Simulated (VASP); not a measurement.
# SmIn2As3 (P6/mmm) in VASP: relaxation of cell and atoms with PBE

Aim: the relaxation of cell and atoms of SmIn2As3 with PBE.

All numbers are computed with VASP 6.6.1; they aren't measurements. Logs are shortened: lines on timing, memory, paths and dates and some standing lists are left out, and cuts for length are marked.

**1. The cell of the first run**

The structure is hexagonal, space group P6/mmm (No. 191). The conventional cell has a = 5.702 Å, b = 5.702 Å, c = 5.343 Å, α = 90.00°, β = 90.00°, γ = 120.00°. Sm (site symmetry 6/mmm) has 6 In at 3.29 Å and 12 As at 3.91 Å within 4.3 Å. Within 4.1 Å of In (site symmetry -6m2) lie 6 As at 3.14 Å and 3 In at 3.29 Å and 3 Sm at 3.29 Å. As (site symmetry mmm) has 4 As at 2.85 Å and 4 In at 3.14 Å and 4 Sm at 3.91 Å within 4.0 Å.

The cell was generated, and may not be a known phase.

**2. Relaxation of cell and atoms, PBE**

File INCAR:

```
ALGO = Normal ; EDIFF = 1E-7
EDIFFG = -0.01 ; ENCUT = 500
GGA = PE ; GGA_COMPAT = False
IBRION = 2 ; ISIF = 3
ISMEAR = 0 ; LASPH = True
LCHARG = False ; LMAXMIX = 6
LREAL = False ; LWAVE = False
NELM = 200 ; NELMIN = 4
NSW = 100 ; PREC = Accurate
SIGMA = 0.1
```

File KPOINTS:

```
k-points
0
Gamma
  12 12 8
```

File POSCAR:

```
SmIn2As3
1.0
    5.7021890383      0.0000000025      0.0000000000
   -2.8510945214      4.9382405631      0.0000000000
    0.0000000000      0.0000000000      5.3428944156
Sm In As
1 2 3
Direct
    0.0000000000      0.0000000000      0.0000000000
    0.6666666667      0.3333333333      0.0000000000
    0.3333333333      0.6666666667      0.0000000000
    0.5000000000      0.5000000000      0.5000000000
    0.5000000000      0.0000000000      0.5000000000
    0.0000000000      0.5000000000      0.5000000000
```

Potentials or basis: VASP PAW PBE potentials, release 64 (Sm_3, In_d, As), 4f in core.

On the command line:

```bash
$ cat potpaw_PBE.64/Sm_3/POTCAR potpaw_PBE.64/In_d/POTCAR potpaw_PBE.64/As/POTCAR > POTCAR
$ mpirun -np 1 vasp_std > vasp.out
```

OUTCAR:

```text
EDIFF = 1E-7
   EDIFFG = -0.01
   ENCUT = 500
   GGA = PE
   IBRION = 2
   ISIF = 3
   ISMEAR = 0
   LASPH = True
   LREAL = False
   NELM = 200
   NELMIN = 4
   NSW = 100
   PREC = Accurate

 ion  position               nearest neighbor table
   1  0.000  0.000  0.000-   2 3.29   3 3.29   2 3.29   3 3.29   2 3.29   3 3.29
   2  0.667  0.333  0.000-   6 3.14   6 3.14   5 3.14   5 3.14   4 3.14   4 3.14   3 3.29   3 3.29
                             1 3.29   1 3.29   1 3.29   3 3.29
   3  0.333  0.667  0.000-   6 3.14   6 3.14   5 3.14   5 3.14   4 3.14   4 3.14   2 3.29   2 3.29
                             1 3.29   1 3.29   1 3.29   2 3.29
   4  0.500  0.500  0.500-   6 2.85   6 2.85   5 2.85   5 2.85   2 3.14   3 3.14   2 3.14   3 3.14

   5  0.500  0.000  0.500-   6 2.85   6 2.85   4 2.85   4 2.85   2 3.14   3 3.14   2 3.14   3 3.14

   6  0.000  0.500  0.500-   5 2.85   5 2.85   4 2.85   4 2.85   2 3.14   3 3.14   2 3.14   3 3.14

  LATTYP: Found a hexagonal cell.
 ALAT       =     5.7021890383
 C/A-ratio  =     0.9369900541

  Lattice vectors:

 A1 = (   5.7021890383,   0.0000000025,   0.0000000000)
 A2 = (  -2.8510945214,   4.9382405631,   0.0000000000)
 A3 = (   0.0000000000,   0.0000000000,   5.3428944156)

Analysis of symmetry for initial positions (statically):
=====================================================================
 Subroutine PRICEL returns:
 Original cell was already a primitive cell.

 Routine SETGRP: Setting up the symmetry group for a
 hexagonal supercell.

 Subroutine GETGRP returns: Found 24 space group operations
 (whereof 24 operations were pure point group operations)
 out of a pool of 24 trial point group operations.

The static configuration has the point symmetry D_6h.

Analysis of symmetry for dynamics (positions and initial velocities):
=====================================================================
 Subroutine PRICEL returns:
 Original cell was already a primitive cell.

 Routine SETGRP: Setting up the symmetry group for a
 hexagonal supercell.

 Subroutine GETGRP returns: Found 24 space group operations
 (whereof 24 operations were pure point group operations)
 out of a pool of 24 trial point group operations.

The dynamic configuration has the point symmetry D_6h.

 Subroutine INISYM returns: Found 24 space group operations
 (whereof 24 operations are pure point group operations),
 and found     1 'primitive' translations

----------------------------------------------------------------------------------------

                                     Primitive cell

  volume of cell :     150.4494

  direct lattice vectors                    reciprocal lattice vectors
     5.702189038  0.000000003  0.000000000     0.175371247  0.101250637  0.000000000
    -2.851094521  4.938240563  0.000000000    -0.000000000  0.202501273  0.000000000
     0.000000000  0.000000000  5.342894416     0.000000000  0.000000000  0.187164470

  length of vectors
     5.702189038  5.702189038  5.342894416     0.202501273  0.202501273  0.187164470

  position of ions in fractional coordinates (direct lattice)
     0.000000000  0.000000000  0.000000000
     0.666666667  0.333333333  0.000000000
     0.333333333  0.666666667  0.000000000
     0.500000000  0.500000000  0.500000000
     0.500000000  0.000000000  0.500000000
     1.000000000  0.500000000  0.500000000

  ion indices of the primitive-cell ions
   primitive index   ion index
                 1           1
                 2           2
                 3           3
                 4           4
                 5           5
                 6           6

----------------------------------------------------------------------------------------

 KPOINTS: k-points

Automatic generation of k-mesh.
 Grid dimensions read from file:
 generate k-points for:   12   12    8

 Generating k-lattice:

  Cartesian coordinates                     Fractional coordinates (reciprocal lattice)
     0.014614271  0.008437553  0.000000000     0.083333333  0.000000000  0.000000000
    -0.000000000  0.016875106  0.000000000     0.000000000  0.083333333  0.000000000
     0.000000000  0.000000000  0.023395559     0.000000000  0.000000000  0.125000000

  Length of vectors
     0.016875106  0.016875106  0.023395559

  Shift w.r.t. Gamma in fractional coordinates (k-lattice)
     0.000000000  0.000000000  0.000000000

 Subroutine IBZKPT returns following result:
 ===========================================

 Found     95 irreducible k-points:

 Following reciprocal coordinates:
            Coordinates               Weight
  0.000000  0.000000  0.000000      1.000000
  0.083333  0.000000  0.000000      6.000000
  0.166667  0.000000  0.000000      6.000000
  0.250000  0.000000  0.000000      6.000000
  0.333333 -0.000000  0.000000      6.000000
  0.416667 -0.000000  0.000000      6.000000
[... 16 lines left out ...]
  0.250000  0.000000  0.125000     12.000000
  0.333333 -0.000000  0.125000     12.000000
 [... further k-points ...]
   k-points           NKPTS =     95   k-points in BZ     NKDIM =     95   number of bands    NBANDS=     31
   number of dos      NEDOS =    301   number of ions     NIONS =      6
   total plane-waves  NPLWV =  70560
   dimension x,y,z NGX =    42 NGY =   42 NGZ =   40
   dimension x,y,z NGXF=    84 NGYF=   84 NGZF=   80
   ions per type =               1   2   3
   NGX,Y,Z   is equivalent  to a cutoff of  12.24, 12.24, 12.45 a.u.
   NGXF,Y,Z  is equivalent  to a cutoff of  24.49, 24.49, 24.89 a.u.
 SYSTEM =  unknown system
   PREC   = accura    normal or accurate (medium, high low for compatibility)
   ISTART =      0    job   : 0-new  1-cont  2-samecut
   ICHARG =      2    charge: 1-file 2-atom 10-const
   ISPIN  =      1    spin polarized calculation?
   LNONCOLLINEAR =      F non collinear calculations
   LSORBIT =      F    spin-orbit coupling
   LASPH  =      T    aspherical Exc in radial PAW
   ENCUT  =  500.0 eV  36.75 Ry    6.06 a.u.  10.40 10.40  9.74*2*pi/ulx,y,z
   NELM   =    200;   NELMIN=  4; NELMDL= -5     # of ELM steps
   EDIFF  = 0.1E-06   stopping-criterion for ELM
   LREAL  =      F    real-space projection
   EDIFFG = -.1E-01   stopping-criterion for IOM
   NSW    =    100    number of steps for IOM
   IBRION =      2    ionic relax: 0-MD 1-quasi-New 2-CG
   NFREE  =      1    steps in history (QN), initial steepest desc. (CG)
   ISIF   =      3    stress and relaxation
   ISYM   =      2    0-nonsym 1-usesym 2-fastsym
   POTIM  = 0.5000    time-step for ionic-motion
   TEBEG  =    0.0;   TEEND  =   0.0 temperature during run
   PSTRESS=    0.0 pullay stress
   NELECT =      52.0000    total number of electrons
   NUPDOWN=      -1.0000    fix difference up-down
   EMIN   =  10.00;   EMAX   =-10.00  energy-range for DOS
   EFERMI =   0.00;   METHOD = LEGACY
   ISMEAR =     0;   SIGMA  =   0.10  broadening in eV -4-tet -1-fermi 0-gaus
   EFERMI_NEDOS =   21; number of points for ismear=-14 and -15
   IALGO  =     38    algorithm
   IMIX   =      4    mixing-type and parameters
     AMIX     =   0.40;   BMIX     =  1.00
     AMIX_MAG =   1.60;   BMIX_MAG =  1.00
  volume/ion in A,a.u.               =      25.07       169.21
  Fermi-wavevector in a.u.,A,eV,Ry     =   1.148892  2.171091 17.959042  1.319952
  Thomas-Fermi vector in A             =   2.285564
   LORBIT       =      0    0 simple, 1 ext, 2 COOP (PROOUT), +10 PAW based schemes
   GGA     = PE    functional components
   LHFCALC =     F    Hartree Fock is set to
   AEXX    =    0.0000 exact exchange contribution
   IVDW    =     0    specifies the selected vdW correction
   LEPSILON=     F    determine dielectric tensor
   LRPA    =     F    only Hartree local field effects (RPA)
 conjugate gradient relaxation of ions
 non-spin polarized calculation
 Gauss-broadening in eV      SIGMA  =   0.10
  energy-cutoff  :      500.00
  volume of cell :      150.45
 maximum number of plane-waves:      3847
 NGX is ok and might be reduce to    42

--------------------------------------- Ionic step        1  -------------------------------------------

 number of electron      52.0000025 magnetization

 Free energy of the ion-electron system (eV)
  ---------------------------------------------------
  ext. energy  EPLUGINS =         0.00000000
  ---------------------------------------------------
  free energy    TOTEN  =       -23.52869229 eV

  energy without entropy =      -23.50589664  energy(sigma->0) =      -23.51729446

------------------------ aborting loop because EDIFF is reached ----------------------------------------

  FORCE on cell =-STRESS in cart. coord.  units (eV):
  Direction    XX          YY          ZZ          XY          YZ          ZX
  --------------------------------------------------------------------------------------
  -------------------------------------------------------------------------------------
  Total        0.8044076      0.8044076     -0.8203077     -0.0000000      0.0000000      0.0000000
  in kB        8.5663597      8.5663597     -8.7356840     -0.0000000      0.0000000      0.0000000
  external PRESSURE =       2.7990118 kB  Pullay stress =       0.0000000 kB
[... 105 lines left out ...]
  energy  without entropy=      -23.5267828780  energy(sigma->0) =      -23.53644241

--------------------------------------- Ionic step        4  -------------------------------------------

 number of electron      52.0000026 magnetization

 E-fermi :   5.6028     XC(G=0):  -9.9745

 val. band max:        5.6017259602   @ k =   0.4167   0.1667   0.2500
 cond. band min:       5.6046543360   @ k =   0.4167   0.0833   0.3750
 fundamental gap:      0.0029283758
 Fermi energy:         5.6028446809

 k-point     1 :       0.0000    0.0000    0.0000
  band No.  band energies     occupation
      1     -36.7837      2.00000
      2     -16.2001      2.00000
      3     -16.0911      2.00000
      4     -16.0911      2.00000
      5      -9.0126      2.00000
      6      -8.8993      2.00000
[... 884 lines left out ...]
  energy  without entropy=      -23.5322475249  energy(sigma->0) =      -23.54185504

--------------------------------------- Ionic step        6  -------------------------------------------

 number of electron      52.0000005 magnetization

 Free energy of the ion-electron system (eV)
  ---------------------------------------------------
  ext. energy  EPLUGINS =         0.00000000
  ---------------------------------------------------
  free energy    TOTEN  =       -23.55159865 eV

  energy without entropy =      -23.53243176  energy(sigma->0) =      -23.54201520

 E-fermi :   5.7198     XC(G=0): -10.0244

 val. band max:        5.7157896465   @ k =   0.0833   0.0833   0.1250
 cond. band min:       5.7228031625   @ k =   0.5000   0.0000   0.0000
 fundamental gap:      0.0070135159
 Fermi energy:         5.7198108768

 k-point     1 :       0.0000    0.0000    0.0000
  band No.  band energies     occupation
      1     -36.6547      2.00000
      2     -16.0727      2.00000
      3     -15.9643      2.00000
      4     -15.9643      2.00000
      5      -8.9207      2.00000
      6      -8.7953      2.00000
[... 840 lines left out ...]
  FREE ENERGIE OF THE ION-ELECTRON SYSTEM (eV)
  ---------------------------------------------------
  free  energy   TOTEN  =       -23.5515986464 eV

  energy  without entropy=      -23.5324317572  energy(sigma->0) =      -23.54201520

 reached required accuracy - stopping structural energy minimisation
```

Wall time 35 min (1 thread of Intel Xeon Platinum 8375C at 2.90GHz (Ice Lake), shared host); peak memory 0.57 GiB.

Results:

- Free energy: -23.5516 eV
- Relaxed volume: 25.13 Å³/atom
- Relaxed cell: a = 5.783 Å, b = 5.783 Å, c = 5.207 Å, α = 90.00°, β = 90.00°, γ = 120.00°
- Space group after relaxing (to 0.1 Å): P6/mmm (No. 191)
- Energy gained by relaxing: 3.8 meV/atom
- Ionic steps: 6
- Pressure after relaxing: 0.0 GPa
- Band gap on the k mesh: zero (bands 26 and 27 overlap by 2.58 eV)

The path:
```csv
step,energy change (eV),largest force (eV/Å),pressure (GPa),volume (Å³)
1,0.0000,0.0000,0.28,150.45
2,-0.0124,0.0000,-0.16,151.40
3,-0.0174,0.0000,-0.77,152.85
4,-0.0179,0.0000,-0.62,152.46
5,-0.0228,0.0000,0.06,150.50
6,-0.0229,0.0000,-0.04,150.78
```

Final structure:
```yaml
crystal:
  lattice:
    - [5.78270, 0.00000, 0.00000]
    - [-2.89135, 5.00796, 0.00000]
    - [0.00000, 0.00000, 5.20650]
  atoms:
    - { symbol: Sm, position: [0.00000, 0.00000, 0.00000] }
    - { symbol: In, position: [0.66667, 0.33333, 0.00000] }
    - { symbol: In, position: [0.33333, 0.66667, 0.00000] }
    - { symbol: As, position: [0.50000, 0.50000, 0.50000] }
    - { symbol: As, position: [0.50000, 0.00000, 0.50000] }
    - { symbol: As, position: [0.00000, 0.50000, 0.50000] }
```

Levels at points of the mesh, in eV from the Fermi level:
| k point | band 24 | band 25 | band 26 | band 27 | band 28 | band 29 |
| --- | --- | --- | --- | --- | --- | --- |
| (0.00, 0.00, 0.00) | -1.25 | -0.64 | -0.52 | -0.52 | 0.01 | 0.88 |
| (0.50, 0.00, 0.00) | -1.35 | -1.15 | -1.05 | -1.04 | 0.00 | 0.00 |
| (0.00, 0.00, 0.50) | -2.97 | 0.23 | 1.53 | 1.53 | 2.06 | 2.08 |
| (0.50, 0.00, 0.50) | -1.23 | -0.92 | -0.61 | 0.28 | 0.98 | 1.06 |

Caveat: spin-orbit coupling is left out, which moves the levels of the heavy elements; the 4f electrons are frozen in the core, so they carry no moment and show no levels.
